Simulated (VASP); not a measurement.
# PbF2 (Fm-3m) in VASP: vibrations by perturbation theory with LDA

Aim: the vibrations by perturbation theory of PbF2 with LDA.

Everything below comes from runs of VASP 6.6.1. Logs are shortened: lines on timing, memory, paths and dates and some standing lists are left out, and cuts for length are marked.

## 1. The cell of the first run

The structure is cubic, space group Fm-3m (No. 225). Conventional cell: a = 5.811 Å, b = 5.811 Å, c = 5.811 Å, α = 90.00°, β = 90.00°, γ = 90.00°. Within 3.3 Å of Pb (site symmetry m-3m) lie 8 F at 2.52 Å. Within 3.3 Å of F (site symmetry -43m) lie 4 Pb at 2.52 Å and 6 F at 2.91 Å.

## 2. Vibrations by perturbation theory, LDA

Input file INCAR:

```
SYSTEM = PbF2
PREC     = Accurate       ! precision mode
ENCUT    = 600            ! plane-wave cutoff, eV
EDIFF    = 1E-8           ! SCF threshold, eV
ISMEAR   = 0              ! smearing method
SIGMA    = 0.01           ! smearing width, eV
LREAL    = .FALSE.        ! projectors in reciprocal space
LASPH    = .TRUE.         ! aspherical terms in the spheres
NELM     = 120            ! most SCF steps
ALGO     = Normal         ! electronic algorithm
ISIF     = 2              ! what is computed and relaxed
LWAVE    = .FALSE.        ! write WAVECAR
LCHARG   = .FALSE.        ! write CHGCAR
GGA      = CA             ! functional
NBANDS   = 21             ! bands
IBRION   = 8              ! ionic algorithm
NSW      = 1              ! ionic steps
LEPSILON = .TRUE.         ! dielectric tensor by DFPT
GGA_COMPAT= .FALSE.
```

Input file KPOINTS:

```
regular mesh
0
G
  6 6 6
  0 0 0
```

Input file POSCAR:

```
PbF2
1.0
    0.0000000000      2.9057103635      2.9057103635
    2.9057103635      0.0000000000      2.9057103635
    2.9057103635      2.9057103635      0.0000000000
Pb F
1 2
Direct
    0.0000000000      0.0000000000      0.0000000000
    0.7500000000      0.7500000000      0.7500000000
    0.2500000000      0.2500000000      0.2500000000
```

Potentials or basis: VASP PAW LDA potentials, release 64 (Pb_d, F).

The run is started by

```sh
$ cat potpaw_LDA.64/Pb_d/POTCAR potpaw_LDA.64/F/POTCAR > POTCAR
$ mpirun -np 1 vasp_std > vasp.out
```

OUTCAR:

```text
SYSTEM = PbF2
   PREC = Accurate
   ENCUT = 600
   EDIFF = 1E-8
   ISMEAR = 0
   LREAL = .FALSE.
   LASPH = .TRUE.
   NELM = 120
   ISIF = 2
   GGA = CA
   IBRION = 8
   NSW = 1
   LEPSILON = .TRUE.

 ion  position               nearest neighbor table
   1  0.000  0.000  0.000-   2 2.52   2 2.52   2 2.52   2 2.52   3 2.52   3 2.52   3 2.52   3 2.52

   2  0.750  0.750  0.750-   1 2.52   1 2.52   1 2.52   1 2.52
   3  0.250  0.250  0.250-   1 2.52   1 2.52   1 2.52   1 2.52

  LATTYP: Found a face centered cubic cell.
 ALAT       =     5.8114207270

  Lattice vectors:

 A1 = (   0.0000000000,   2.9057103635,   2.9057103635)
 A2 = (   2.9057103635,   0.0000000000,   2.9057103635)
 A3 = (   2.9057103635,   2.9057103635,   0.0000000000)

Analysis of symmetry for initial positions (statically):
=====================================================================
 Subroutine PRICEL returns:
 Original cell was already a primitive cell.

 Routine SETGRP: Setting up the symmetry group for a
 face centered cubic supercell.

 Subroutine GETGRP returns: Found 48 space group operations
 (whereof 48 operations were pure point group operations)
 out of a pool of 48 trial point group operations.

The static configuration has the point symmetry O_h .

Analysis of symmetry for dynamics (positions and initial velocities):
=====================================================================
 Subroutine PRICEL returns:
 Original cell was already a primitive cell.

 Routine SETGRP: Setting up the symmetry group for a
 face centered cubic supercell.

 Subroutine GETGRP returns: Found 48 space group operations
 (whereof 48 operations were pure point group operations)
 out of a pool of 48 trial point group operations.

The dynamic configuration has the point symmetry O_h .

 Subroutine INISYM returns: Found 48 space group operations
 (whereof 48 operations are pure point group operations),
 and found     1 'primitive' translations

----------------------------------------------------------------------------------------

                                     Primitive cell

  volume of cell :      49.0667

  direct lattice vectors                    reciprocal lattice vectors
     0.000000000  2.905710363  2.905710363    -0.172074962  0.172074962  0.172074962
     2.905710363  0.000000000  2.905710363     0.172074962 -0.172074962  0.172074962
     2.905710363  2.905710363  0.000000000     0.172074962  0.172074962 -0.172074962

  length of vectors
     4.109295004  4.109295004  4.109295004     0.298042577  0.298042577  0.298042577

  position of ions in fractional coordinates (direct lattice)
     0.000000000  0.000000000  0.000000000
     0.750000000  0.750000000  0.750000000
     0.250000000  0.250000000  0.250000000

  ion indices of the primitive-cell ions
   primitive index   ion index
                 1           1
                 2           2
                 3           3

----------------------------------------------------------------------------------------

 KPOINTS: regular mesh

Automatic generation of k-mesh.
[... 541 lines left out ...]

--------------------------------------- Ionic step        3  -------------------------------------------

------------------------ aborting loop because EDIFF is reached ----------------------------------------

 PIEZOELECTRIC TENSOR FIELD DIRECTION 3  (e Angst)
 -----------------------------------------------------------------------------
     0.00052  0.00000  0.00000           ( -0.00002  0.00000  0.00000)
     0.00000  0.00052  0.00000           (  0.00000 -0.00002  0.00000)
     0.00000 -0.00000 -0.00143           (  0.00000  0.00000 -0.00002)

 PIEZOELECTRIC TENSOR FIELD DIRECTION 3  (C/m^2)
 -----------------------------------------------------------------------------
     0.00017  0.00000  0.00000
     0.00000  0.00017  0.00000
     0.00000 -0.00000 -0.00047

--------------------------------------- Ionic step        4  -------------------------------------------

------------------------ aborting loop because EDIFF is reached ----------------------------------------

[... ionic steps 5 to 6 ...]

--------------------------------------- Ionic step        7  -------------------------------------------

 Free energy of the ion-electron system (eV)
  ---------------------------------------------------
  ---------------------------------------------------
  free energy    TOTEN  =        -0.52893980 eV

  energy without entropy =       -0.52893980

------------------------ aborting loop because EDIFF is reached ----------------------------------------

 INTERNAL STRAIN TENSOR  FOR ION    2  DIRECTION 1   (eV/Angst):
 -----------------------------------------------------------------------------
     0.01957  0.00000  0.00000
     0.00000 -0.01035  3.59528
     0.00000  3.59528 -0.01035

 MACROSCOPIC STATIC DIELECTRIC TENSOR (including local field effects in DFT)
 ------------------------------------------------------
           3.463333    -0.000000    -0.000000
          -0.000000     3.463333     0.000000
          -0.000000    -0.000000     3.463333
 ------------------------------------------------------

 PIEZOELECTRIC TENSOR (including local field effects)  for field in x, y, z        (e  Angst)
          XX          YY          ZZ          XY          YZ          ZX
  --------------------------------------------------------------------------------
  x     0.00000     0.00000     0.00000     0.00000     0.00000     0.00000
  y     0.00000     0.00000     0.00000     0.00000     0.00000     0.00000
  z     0.00000     0.00000     0.00000     0.00000     0.00000     0.00000

 PIEZOELECTRIC TENSOR (including local field effects)  for field in x, y, z        (C/m^2)
          XX          YY          ZZ          XY          YZ          ZX
  --------------------------------------------------------------------------------
  x     0.00000     0.00000     0.00000     0.00000     0.00000     0.00000
  y     0.00000     0.00000     0.00000     0.00000     0.00000     0.00000
  z     0.00000     0.00000     0.00000     0.00000     0.00000     0.00000

 BORN EFFECTIVE CHARGES (including local field effects) (in |e|, cummulative output)
 ---------------------------------------------------------------------------------
 ion    1
    1     3.24622     0.00000     0.00000
    2     0.00000     3.24622     0.00000
    3     0.00000     0.00000     3.24622
 ion    2
    1    -1.62311     0.00000     0.00000
    2     0.00000    -1.62311     0.00000
    3     0.00000     0.00000    -1.62311
 ion    3
    1    -1.62311     0.00000     0.00000
    2     0.00000    -1.62311     0.00000
    3     0.00000     0.00000    -1.62311

 INTERNAL STRAIN TENSOR FOR ION    3 for displacements in x,y,z  (eV/Angst):
          X           Y           Z          XY          YZ          ZX
  --------------------------------------------------------------------------------
  x    -0.00000     0.00000     0.00000     0.00000    -3.59528     0.00000
  y     0.00000     0.00000     0.00000     0.00000     0.00000    -3.59528
  z     0.00000     0.00000     0.00000    -3.59528     0.00000     0.00000

 SECOND DERIVATIVES (NOT SYMMETRIZED)
 ------------------------------------
               1X          1Y          1Z          2X          2Y          2Z          3X          3Y          3Z
  1X    -1.968735    0.000000    0.000000    0.984367    0.000000    0.000000    0.984367    0.000000    0.000000
  1Y     0.000000   -1.968735    0.000000    0.000000    0.984367    0.000000    0.000000    0.984367    0.000000
  1Z     0.000000    0.000000   -1.968735    0.000000    0.000000    0.984367    0.000000    0.000000    0.984367
  2X     0.992151    0.000000    0.000000   -2.893932    0.000000    0.000000    1.901782    0.000000    0.000000
  2Y     0.000000    0.992151    0.000000    0.000000   -2.893932    0.000000    0.000000    1.901782    0.000000
  2Z     0.000000    0.000000    0.992151    0.000000    0.000000   -2.893932    0.000000    0.000000    1.901782
  3X     0.992151    0.000000    0.000000    1.901782    0.000000    0.000000   -2.893932    0.000000    0.000000
  3Y     0.000000    0.992151    0.000000    0.000000    1.901782    0.000000    0.000000   -2.893932    0.000000
  3Z     0.000000    0.000000    0.992151    0.000000    0.000000    1.901782    0.000000    0.000000   -2.893932

 Eigenvectors and eigenvalues of the dynamical matrix
 ----------------------------------------------------

   1 f  =    7.854588 THz    49.351833 2PiTHz  262.000859 cm-1    32.483952 meV
             X         Y         Z           dx          dy          dz
      0.000000  0.000000  0.000000     0.000000    0.000000    0.000000
      4.358566  4.358566  4.358566     0.018399    0.706867    0.000000
      1.452855  1.452855  1.452855    -0.018399   -0.706867   -0.000000
[... 43 lines left out ...]
   9 f/i=    0.005520 THz     0.034682 2PiTHz    0.184121 cm-1     0.022828 meV
             X         Y         Z           dx          dy          dz
      0.000000  0.000000  0.000000    -0.729140   -0.560720   -0.003659
      4.358566  4.358566  4.358566    -0.219919   -0.169121   -0.001103
      1.452855  1.452855  1.452855    -0.219919   -0.169121   -0.001103

--------------------------------------------------------------------------------------------------------

 MACROSCOPIC STATIC DIELECTRIC TENSOR IONIC CONTRIBUTION
 ------------------------------------------------------
          19.688047    -0.000000    -0.000000
          -0.000000    19.688047     0.000000
          -0.000000     0.000000    19.688047
 ------------------------------------------------------

 ELASTIC MODULI CONTR FROM IONIC RELAXATION (kBar)
 Direction    XX          YY          ZZ          XY          YZ          ZX
 --------------------------------------------------------------------------------
 XX          -0.0000     -0.0000     -0.0000      0.0000     -0.0000      0.0000
 YY          -0.0000     -0.0000      0.0000     -0.0000     -0.0000      0.0000
 ZZ          -0.0000      0.0000     -0.0000      0.0000     -0.0000     -0.0000
 XY           0.0000     -0.0000      0.0000   -176.0214      0.0000      0.0000
 YZ          -0.0000     -0.0000     -0.0000      0.0000   -176.0214      0.0000
 ZX           0.0000      0.0000     -0.0000      0.0000      0.0000   -176.0214
 --------------------------------------------------------------------------------

 PIEZOELECTRIC TENSOR IONIC CONTR  for field in x, y, z        (C/m^2)
          XX          YY          ZZ          XY          YZ          ZX
  --------------------------------------------------------------------------------
  x     0.00000     0.00000    -0.00000     0.00000     0.00000    -0.00000
  y    -0.00000    -0.00000     0.00000    -0.00000    -0.00000     0.00000
  z    -0.00000    -0.00000     0.00000    -0.00000    -0.00000     0.00000
```

Run time: 8.1 min. Hardware: 1 thread of Intel Xeon 8481C, shared host; peak memory 0.36 GiB.

What came out:

* Electronic dielectric tensor (diagonal): 3.46
* Born charges (mean of the diagonal): Pb +3.25; F -1.62 e
* Highest phonon frequency at Γ, LO-TO splitting left out: 262 cm⁻¹

Phonon frequencies in cm⁻¹ (negative: imaginary):
| q point | frequencies |
| --- | --- |
| (0.000, 0.000, 0.000) | 0 0 0 130 130 130 262 262 262 |

Electronic dielectric tensor:
```
3.46 0.00 0.00
0.00 3.46 0.00
0.00 0.00 3.46
```

Born effective charge tensors (e):
atom 1, Pb
```
3.25 0.00 0.00
0.00 3.25 0.00
0.00 0.00 3.25
```
atom 2, F
```
-1.62  0.00  0.00
 0.00 -1.62  0.00
 0.00  0.00 -1.62
```
atom 3, F
```
-1.62  0.00  0.00
 0.00 -1.62  0.00
 0.00  0.00 -1.62
```

Caveat: spin-orbit coupling is left out, which moves the levels of the heavy elements.
